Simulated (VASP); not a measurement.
# MgTl2GaC6N6 (Fm-3m) in VASP: further runs

The runs below take MgTl2GaC6N6 through single point, with PBE.

Everything below comes from runs of VASP 6.6.1. Logs are shortened: lines on timing, memory, paths and dates and some standing lists are left out, and cuts for length are marked.

**1. The cell of the first run**

Symmetry: Fm-3m, No. 225, cubic system. The conventional cell has a = 10.270 Å, b = 10.270 Å, c = 10.270 Å, α = 90.00°, β = 90.00°, γ = 90.00°. Mg (site symmetry m-3m) has 6 C at 1.98 Å within 2.6 Å. Tl (site symmetry -43m) has 12 N at 3.68 Å and 12 C at 3.68 Å and 4 Mg at 4.45 Å and 4 Ga at 4.45 Å within 4.8 Å. Ga (site symmetry m-3m) has 6 N at 1.98 Å within 2.6 Å. C (site symmetry 4mm) has 1 N at 1.17 Å within 1.6 Å. Within 1.6 Å of N (site symmetry 4mm) lie 1 C at 1.17 Å.

**2. Single point, PBE**

The input, INCAR:

```
PREC     = Accurate       # precision mode
ENCUT    = 840            # plane-wave cutoff, eV
EDIFF    = 1E-6           # SCF threshold, eV
ISMEAR   = 0              # smearing method
SIGMA    = 0.1            # smearing width, eV
LREAL    = Auto         
LASPH    = True           # aspherical terms in the spheres
NELM     = 120            # most SCF steps
ALGO     = Normal         # electronic algorithm
ISIF     = 2              # what is computed and relaxed
LWAVE    = False          # write WAVECAR
LCHARG   = False          # write CHGCAR
GGA      = PE             # functional
NBANDS   = 66             # bands
GGA_COMPAT= False
```

The input, KPOINTS:

```
Automatic mesh
0
Gamma
  4 4 4
```

The input, POSCAR:

```
MgTl2GaC6N6
1.0
    0.0000000000      5.1350000000      5.1350000000
    5.1350000000      0.0000000000      5.1350000000
    5.1350000000      5.1350000000      0.0000000000
Mg Tl Ga C N
1 2 1 6 6
Direct
    0.0000000000      0.0000000000      0.0000000000
    0.2500000000      0.2500000000      0.2500000000
    0.7500000000      0.7500000000      0.7500000000
    0.5000000000      0.5000000000      0.5000000000
    0.8072054500      0.1927945500      0.1927945500
    0.1927945500      0.8072054500      0.1927945500
    0.1927945500      0.1927945500      0.8072054500
    0.1927945500      0.8072054500      0.8072054500
    0.8072054500      0.1927945500      0.8072054500
    0.8072054500      0.8072054500      0.1927945500
    0.6932814000      0.3067186000      0.3067186000
    0.3067186000      0.6932814000      0.3067186000
    0.3067186000      0.3067186000      0.6932814000
    0.3067186000      0.6932814000      0.6932814000
    0.6932814000      0.3067186000      0.6932814000
    0.6932814000      0.6932814000      0.3067186000
```

Potentials or basis: VASP PAW PBE potentials, release 64 (Mg_sv, Tl_d, Ga_d, C, N).

Launch:

```sh
> cat potpaw_PBE.64/Mg_sv/POTCAR potpaw_PBE.64/Tl_d/POTCAR potpaw_PBE.64/Ga_d/POTCAR potpaw_PBE.64/C/POTCAR potpaw_PBE.64/N/POTCAR > POTCAR
> mpirun -np 1 vasp_std > vasp.out
```

OUTCAR:

```text
PREC = Accurate
   ENCUT = 840
   EDIFF = 1E-6
   ISMEAR = 0
   LREAL = Auto
   LASPH = True
   NELM = 120
   ISIF = 2
   GGA = PE

 ion  position               nearest neighbor table
   1  0.000  0.000  0.000-   5 1.98   6 1.98   7 1.98   8 1.98   9 1.98  10 1.98
   2  0.250  0.250  0.250-
   3  0.750  0.750  0.750-
   4  0.500  0.500  0.500-  11 1.98  12 1.98  13 1.98  14 1.98  15 1.98  16 1.98
   5  0.807  0.193  0.193-  11 1.17   1 1.98
   6  0.193  0.807  0.193-  12 1.17   1 1.98
   7  0.193  0.193  0.807-  13 1.17   1 1.98
   8  0.193  0.807  0.807-  14 1.17   1 1.98
   9  0.807  0.193  0.807-  15 1.17   1 1.98
  10  0.807  0.807  0.193-  16 1.17   1 1.98
  11  0.693  0.307  0.307-   5 1.17   4 1.98
  12  0.307  0.693  0.307-   6 1.17   4 1.98
  13  0.307  0.307  0.693-   7 1.17   4 1.98
  14  0.307  0.693  0.693-   8 1.17   4 1.98
  15  0.693  0.307  0.693-   9 1.17   4 1.98
  16  0.693  0.693  0.307-  10 1.17   4 1.98

  LATTYP: Found a face centered cubic cell.
 ALAT       =    10.2700000000

  Lattice vectors:

 A1 = (   0.0000000000,   5.1350000000,   5.1350000000)
 A2 = (   5.1350000000,   0.0000000000,   5.1350000000)
 A3 = (   5.1350000000,   5.1350000000,   0.0000000000)

Analysis of symmetry for initial positions (statically):
=====================================================================
 Subroutine PRICEL returns:
 Original cell was already a primitive cell.

 Routine SETGRP: Setting up the symmetry group for a
 face centered cubic supercell.

 Subroutine GETGRP returns: Found 48 space group operations
 (whereof 48 operations were pure point group operations)
 out of a pool of 48 trial point group operations.

The static configuration has the point symmetry O_h .

Analysis of symmetry for dynamics (positions and initial velocities):
=====================================================================
 Subroutine PRICEL returns:
 Original cell was already a primitive cell.

 Routine SETGRP: Setting up the symmetry group for a
 face centered cubic supercell.

 Subroutine GETGRP returns: Found 48 space group operations
 (whereof 48 operations were pure point group operations)
 out of a pool of 48 trial point group operations.

The dynamic configuration has the point symmetry O_h .

 Subroutine INISYM returns: Found 48 space group operations
 (whereof 48 operations are pure point group operations),
 and found     1 'primitive' translations

----------------------------------------------------------------------------------------

                                     Primitive cell

  volume of cell :     270.8017

  direct lattice vectors                    reciprocal lattice vectors
     0.000000000  5.135000000  5.135000000    -0.097370983  0.097370983  0.097370983
     5.135000000  0.000000000  5.135000000     0.097370983 -0.097370983  0.097370983
     5.135000000  5.135000000  0.000000000     0.097370983  0.097370983 -0.097370983

  length of vectors
     7.261986643  7.261986643  7.261986643     0.168651491  0.168651491  0.168651491

  position of ions in fractional coordinates (direct lattice)
     0.000000000  0.000000000  0.000000000
     0.250000000  0.250000000  0.250000000
     0.750000000  0.750000000  0.750000000
     0.500000000  0.500000000  0.500000000
     0.807205450  0.192794550  0.192794550
     0.192794550  0.807205450  0.192794550
[... 8 lines left out ...]
     0.693281400  0.306718600  0.693281400
     0.693281400  0.693281400  0.306718600

  ion indices of the primitive-cell ions
   primitive index   ion index
                 1           1
                 2           2
                 3           3
                 4           4
                 5           5
                 6           6
[... 8 lines left out ...]
                15          15
                16          16

----------------------------------------------------------------------------------------

 KPOINTS: Automatic mesh

Automatic generation of k-mesh.
 Grid dimensions read from file:
 generate k-points for:    4    4    4

 Generating k-lattice:

  Cartesian coordinates                     Fractional coordinates (reciprocal lattice)
    -0.024342746  0.024342746  0.024342746     0.250000000  0.000000000  0.000000000
     0.024342746 -0.024342746  0.024342746     0.000000000  0.250000000  0.000000000
     0.024342746  0.024342746 -0.024342746     0.000000000  0.000000000  0.250000000

  Length of vectors
     0.042162873  0.042162873  0.042162873

  Shift w.r.t. Gamma in fractional coordinates (k-lattice)
     0.000000000  0.000000000  0.000000000

 Subroutine IBZKPT returns following result:
 ===========================================

 Found      8 irreducible k-points:

 Following reciprocal coordinates:
            Coordinates               Weight
  0.000000  0.000000  0.000000      1.000000
  0.250000  0.000000  0.000000      8.000000
  0.500000  0.000000  0.000000      4.000000
  0.250000  0.250000  0.000000      6.000000
  0.500000  0.250000  0.000000     24.000000
 -0.250000  0.250000  0.000000     12.000000
  0.500000  0.500000  0.000000      3.000000
 -0.250000  0.500000  0.250000      6.000000
   k-points           NKPTS =      8   k-points in BZ     NKDIM =      8   number of bands    NBANDS=     66
   number of dos      NEDOS =    301   number of ions     NIONS =     16
   total plane-waves  NPLWV = 343000
   dimension x,y,z NGX =    70 NGY =   70 NGZ =   70
   dimension x,y,z NGXF=   140 NGYF=  140 NGZF=  140
   ions per type =               1   2   1   6   6
   NGX,Y,Z   is equivalent  to a cutoff of  16.02, 16.02, 16.02 a.u.
   NGXF,Y,Z  is equivalent  to a cutoff of  32.05, 32.05, 32.05 a.u.
 SYSTEM =  unknown system
   PREC   = accura    normal or accurate (medium, high low for compatibility)
   ISTART =      0    job   : 0-new  1-cont  2-samecut
   ICHARG =      2    charge: 1-file 2-atom 10-const
   ISPIN  =      1    spin polarized calculation?
   LNONCOLLINEAR =      F non collinear calculations
   LSORBIT =      F    spin-orbit coupling
   LASPH  =      T    aspherical Exc in radial PAW
   ENCUT  =  840.0 eV  61.74 Ry    7.86 a.u.  17.16 17.16 17.16*2*pi/ulx,y,z
   NELM   =    120;   NELMIN=  2; NELMDL= -5     # of ELM steps
   EDIFF  = 0.1E-05   stopping-criterion for ELM
   LREAL  =      T    real-space projection
   EDIFFG = 0.1E-04   stopping-criterion for IOM
   NSW    =      0    number of steps for IOM
   IBRION =     -1    ionic relax: 0-MD 1-quasi-New 2-CG
   NFREE  =      0    steps in history (QN), initial steepest desc. (CG)
   ISIF   =      2    stress and relaxation
   ISYM   =      2    0-nonsym 1-usesym 2-fastsym
   POTIM  = 0.5000    time-step for ionic-motion
   TEBEG  =    0.0;   TEEND  =   0.0 temperature during run
   PSTRESS=    0.0 pullay stress
   NELECT =     103.0000    total number of electrons
   NUPDOWN=      -1.0000    fix difference up-down
   EMIN   =  10.00;   EMAX   =-10.00  energy-range for DOS
   EFERMI =   0.00;   METHOD = LEGACY
   ISMEAR =     0;   SIGMA  =   0.10  broadening in eV -4-tet -1-fermi 0-gaus
   EFERMI_NEDOS =   21; number of points for ismear=-14 and -15
   IALGO  =     38    algorithm
   IMIX   =      4    mixing-type and parameters
     AMIX     =   0.40;   BMIX     =  1.00
     AMIX_MAG =   1.60;   BMIX_MAG =  1.00
  volume/ion in A,a.u.               =      16.93       114.22
  Fermi-wavevector in a.u.,A,eV,Ry     =   1.186142  2.241484 19.142493  1.406934
  Thomas-Fermi vector in A             =   2.322321
   LORBIT       =      0    0 simple, 1 ext, 2 COOP (PROOUT), +10 PAW based schemes
   GGA     = PE    functional components
   LHFCALC =     F    Hartree Fock is set to
   AEXX    =    0.0000 exact exchange contribution
   IVDW    =     0    specifies the selected vdW correction
   LEPSILON=     F    determine dielectric tensor
   LRPA    =     F    only Hartree local field effects (RPA)
 non-spin polarized calculation
 Gauss-broadening in eV      SIGMA  =   0.10
  energy-cutoff  :      840.00
  volume of cell :      270.80
 maximum number of plane-waves:     15065
 NGX is ok and might be reduce to    70

 number of electron     103.0000012 magnetization

 Free energy of the ion-electron system (eV)
  ---------------------------------------------------
  ext. energy  EPLUGINS =         0.00000000
  ---------------------------------------------------
  free energy    TOTEN  =      -106.60666452 eV

  energy without entropy =     -106.55194565  energy(sigma->0) =     -106.57930509

 E-fermi :   4.1367     XC(G=0):  -8.6801

 val. band max:        4.1194552837   @ k =   0.2500   0.0000   0.0000
 cond. band min:       4.1397422100   @ k =  -0.2500   0.5000   0.2500
 fundamental gap:      0.0202869263
 Fermi energy:         4.1367299993

 k-point     1 :       0.0000    0.0000    0.0000
  band No.  band energies     occupation
      1     -70.0435      2.00000
      2     -36.8219      2.00000
      3     -36.8219      2.00000
      4     -36.8219      2.00000
      5     -16.4453      2.00000
      6     -16.0591      2.00000
[... 55 lines left out ...]
     62       6.3775      0.00000
     63       6.3775      0.00000

 k-point     2 :       0.2500    0.0000    0.0000
  band No.  band energies     occupation
      1     -70.0435      2.00000
      2     -36.8219      2.00000
      3     -36.8219      2.00000
      4     -36.8219      2.00000
      5     -16.4173      2.00000
      6     -16.0915      2.00000
[... 55 lines left out ...]
     62       6.3252      0.00000
     63       6.3252      0.00000

 k-point     3 :       0.5000    0.0000    0.0000
  band No.  band energies     occupation
      1     -70.0435      2.00000
      2     -36.8219      2.00000
      3     -36.8219      2.00000
      4     -36.8219      2.00000
      5     -16.3822      2.00000
      6     -16.1308      2.00000
[... 319 lines left out ...]
     62       6.3319      0.00000
     63       6.3319      0.00000

 k-point     8 :      -0.2500    0.5000    0.2500
  band No.  band energies     occupation
      1     -70.0435      2.00000
      2     -36.8219      2.00000
      3     -36.8219      2.00000
      4     -36.8219      2.00000
      5     -16.3643      2.00000
      6     -16.1073      2.00000
[... 55 lines left out ...]
     62       6.4189      0.00000
     63       6.4190      0.00000
 [bands above 63 left out]

------------------------ aborting loop because EDIFF is reached ----------------------------------------

  FORCE on cell =-STRESS in cart. coord.  units (eV):
  Direction    XX          YY          ZZ          XY          YZ          ZX
  --------------------------------------------------------------------------------------
  -------------------------------------------------------------------------------------
  Total       17.7711568     17.7711568     17.7711568      0.0000000     -0.0000000      0.0000000
  in kB      105.1416872    105.1416872    105.1416872      0.0000000     -0.0000000      0.0000000
  external PRESSURE =     105.1416872 kB  Pullay stress =       0.0000000 kB

 VOLUME and BASIS-vectors are now :
 -----------------------------------------------------------------------------
  energy-cutoff  :      840.00
  volume of cell :      270.80
      direct lattice vectors                 reciprocal lattice vectors
     0.000000000  5.135000000  5.135000000    -0.097370983  0.097370983  0.097370983
     5.135000000  0.000000000  5.135000000     0.097370983 -0.097370983  0.097370983
     5.135000000  5.135000000  0.000000000     0.097370983  0.097370983 -0.097370983

 POSITION                                       TOTAL-FORCE (eV/Angst)
 -----------------------------------------------------------------------------------
      0.00000      0.00000      0.00000         0.000000     -0.000000     -0.000000
      2.56750      2.56750      2.56750         0.000000      0.000000     -0.000000
      7.70250      7.70250      7.70250         0.000000      0.000000     -0.000000
      5.13500      5.13500      5.13500         0.000000      0.000000     -0.000000
      1.98000      5.13500      5.13500         1.671929      0.000000     -0.000000
      5.13500      1.98000      5.13500         0.000000      1.671929     -0.000000
[... 8 lines left out ...]
      5.13500      7.12000      5.13500         0.000000     -0.559791     -0.000000
      5.13500      5.13500      7.12000         0.000000      0.000000     -0.559791
 -----------------------------------------------------------------------------------
    total drift:                               -0.000000     -0.000000     -0.000000

  FREE ENERGIE OF THE ION-ELECTRON SYSTEM (eV)
  ---------------------------------------------------
  free  energy   TOTEN  =      -106.6066645193 eV

  energy  without entropy=     -106.5519456512  energy(sigma->0) =     -106.57930509
```

It took 10 min on 1 thread of AMD EPYC 7R13 (Zen 3), shared host; peak memory 0.79 GiB.

Results:

* Free energy: -106.6067 eV
* Pressure: 10.5 GPa
* Largest force: 1.672 eV/Å
* Band gap on the k mesh: zero (an odd number of electrons rules out a gap without spin polarisation)

Forces on the atoms (eV/Å):
```
Mg   0.000  0.000  0.000
Tl   0.000  0.000  0.000
Tl   0.000  0.000  0.000
Ga   0.000  0.000  0.000
C    1.672  0.000  0.000
C    0.000  1.672  0.000
C    0.000  0.000  1.672
C   -1.672  0.000  0.000
C    0.000 -1.672  0.000
C    0.000  0.000 -1.672
N    0.560  0.000  0.000
N    0.000  0.560  0.000
N    0.000  0.000  0.560
N   -0.560  0.000  0.000
N    0.000 -0.560  0.000
N    0.000  0.000 -0.560
```

Caveat: the cell stands under pressure; spin-orbit coupling is left out, which moves the levels of the heavy elements; an odd number of electrons without spin polarisation forces a metal; a magnetic or distorted state may lie lower.

**3. Single point, PBE**

This run uses another cell than the first one, of 20.74 Å³/atom.

The input, INCAR:

```
SYSTEM = MgTl2GaC6N6
PREC = Accurate ; ENCUT = 840
EDIFF = 1E-6 ; ISMEAR = 0
SIGMA = 0.1 ; LREAL = Auto
LASPH = .TRUE. ; NELM = 120
ALGO = Normal ; ISIF = 2
LWAVE = .FALSE. ; LCHARG = .TRUE.
GGA = PE ; LELF = .TRUE.
LVHAR = .TRUE. ; NBANDS = 66
GGA_COMPAT = .FALSE.
```

The input, KPOINTS:

```
Automatic mesh
0
G
  4 4 4
  0 0 0
```

The input, POSCAR:

```
MgTl2GaC6N6
1.0
    0.0000000000      5.4947041631      5.4947041631
    5.4947041631      0.0000000000      5.4947041631
    5.4947041631      5.4947041631      0.0000000000
Mg Tl Ga C N
1 2 1 6 6
Direct
    0.0000000000      0.0000000000      0.0000000000
    0.2500000000      0.2500000000      0.2500000000
    0.7500000000      0.7500000000      0.7500000000
    0.5000000000      0.5000000000      0.5000000000
    0.7918394511      0.2081605489      0.2081605489
    0.2081605489      0.7918394511      0.2081605489
    0.2081605489      0.2081605489      0.7918394511
    0.2081605489      0.7918394511      0.7918394511
    0.7918394511      0.2081605489      0.7918394511
    0.7918394511      0.7918394511      0.2081605489
    0.6852902579      0.3147097421      0.3147097421
    0.3147097421      0.6852902579      0.3147097421
    0.3147097421      0.3147097421      0.6852902579
    0.3147097421      0.6852902579      0.6852902579
    0.6852902579      0.3147097421      0.6852902579
    0.6852902579      0.6852902579      0.3147097421
```

Potentials or basis: VASP PAW PBE potentials, release 64 (Mg_sv, Tl_d, Ga_d, C, N).

Launch:

```sh
> cat potpaw_PBE.64/Mg_sv/POTCAR potpaw_PBE.64/Tl_d/POTCAR potpaw_PBE.64/Ga_d/POTCAR potpaw_PBE.64/C/POTCAR potpaw_PBE.64/N/POTCAR > POTCAR
> mpirun -np 1 vasp_std > vasp.out
```

Run time: 9.5 min. Hardware: 1 thread of Intel Xeon 6975P-C (Granite Rapids), shared host; peak memory 1.1 GiB.

The run converged. Its results:

```
Free energy            : -109.0728 eV
Pressure               : 0.6 GPa
Largest force          : 0.357 eV/Å
Band gap on the k mesh : zero (an odd number of electrons rules out a gap without spin polarisation)
```

Forces on the atoms (eV/Å):
```
Mg   0.000  0.000  0.000
Tl   0.000  0.000  0.000
Tl   0.000  0.000  0.000
Ga   0.000  0.000  0.000
C   -0.351  0.000  0.000
C    0.000 -0.351  0.000
C    0.000  0.000 -0.351
C    0.351  0.000  0.000
C    0.000  0.351  0.000
C    0.000  0.000  0.351
N    0.357  0.000  0.000
N    0.000  0.357  0.000
N    0.000  0.000  0.357
N   -0.357  0.000  0.000
N    0.000 -0.357  0.000
N    0.000  0.000 -0.357
```

Levels at points of the mesh, in eV from the Fermi level:
| k point | band 47 | band 48 | band 49 | band 50 | band 51 | band 52 | band 53 | band 54 | band 55 | band 56 |
| --- | --- | --- | --- | --- | --- | --- | --- | --- | --- | --- |
| (0.00, 0.00, 0.00) | -5.62 | -5.62 | -5.62 | -4.60 | -4.60 | -0.05 | -0.05 | -0.05 | 0.96 | 0.96 |
| (0.50, 0.00, 0.00) | -5.75 | -5.18 | -5.18 | -4.91 | -4.91 | 0.15 | 0.25 | 0.32 | 0.32 | 0.58 |
| (0.50, 0.50, 0.00) | -5.49 | -5.49 | -5.27 | -5.18 | -4.59 | -0.16 | 0.21 | 0.21 | 0.53 | 0.66 |

Caveat: spin-orbit coupling is left out, which moves the levels of the heavy elements; an odd number of electrons without spin polarisation forces a metal; a magnetic or distorted state may lie lower.

The gap in the log of VASP goes by the Fermi energy; the results here count the filled bands.